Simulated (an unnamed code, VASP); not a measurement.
One calculation of BeH2, two programs

File INCAR:

```
PREC = Accurate
ENCUT = 600
EDIFF = 1E-6
ISMEAR = 0
SIGMA = 0.1
LREAL = False
LASPH = True
NELM = 120
ALGO = Normal
ISIF = 2
LWAVE = False
LCHARG = False
GGA = PE
NBANDS = 9
GGA_COMPAT = False
```

File KPOINTS:

```
Automatic mesh
0
Gamma
  6 6 6
```

POSCAR

```
BeH2
1.0
    0.0000000000      2.2678797200      2.2678797200
    2.2678797200      0.0000000000      2.2678797200
    2.2678797200      2.2678797200      0.0000000000
Be H
1 2
Direct
    0.0000000000      0.0000000000      0.0000000000
    0.2500000000      0.2500000000      0.2500000000
    0.7500000000      0.7500000000      0.7500000000
```

Input for the unnamed code:

```yaml
crystal:
  lattice:
    - [0.0, 2.26787972, 2.26787972]
    - [2.26787972, 0.0, 2.26787972]
    - [2.26787972, 2.26787972, 0.0]
  atoms:
    - { symbol: Be, position: [0.0, 0.0, 0.0] }
    - { symbol: H, position: [0.25, 0.25, 0.25] }
    - { symbol: H, position: [0.75, 0.75, 0.75] }
basis:
  ecutwfc: 420
kpoints:
  mp_grid: { grid: [6, 6, 6] }
hamiltonian:
  xc: pbe
scf:
  occupations: { method: gaussian, width: 0.1 }
  lower_state_search: "off"
output:
  forces: true
  stress: true
  eigenvalues: true
```

Change from the starting cell: species swapped into the Rb2S type (Fm-3m, No. 225).

Alike in both runs: task single point; functional PBE; k mesh 6 × 6 × 6; occupations gaussian, width 0.1 eV; no spin polarisation.

|  | VASP | unnamed code |
| --- | --- | --- |
| version | VASP 6.6.1 | unnamed code |
| potentials or method | VASP PAW PBE potentials, release 64 (Be, H) | scalar-relativistic, plane waves, PAW |
| plane-wave cutoff (eV) | 600 | 420 |
| valence electrons in the cell | 4 | 4 |

```csv
,VASP,unnamed code,unnamed code less VASP
gap on the k mesh at the Fermi level (eV),none,none,-
pressure (GPa),-19.8,-19.8,+0.02
```

A gap of «none» marks a metal or a gap that the smearing closes. The functional is the same, so the differences come from potentials, cutoffs and numerics.

The k mesh is coarse, so the values compare programs but aren't converged.

Time and hardware:

- unnamed code: 1.1 s of wall time on 1 thread of an Intel Xeon at 2.5 GHz (Skylake/Cascade Lake), started by `dft run input.yaml --threads 1 --pin off --max-ram 2560MiB --backend cpu --events-out ev --progress --plain --runs-dir out`.

Each run was timed once on a host shared with other jobs, which can slow it. A run may also have computed things that aren't shown. The unnamed code was a development build.
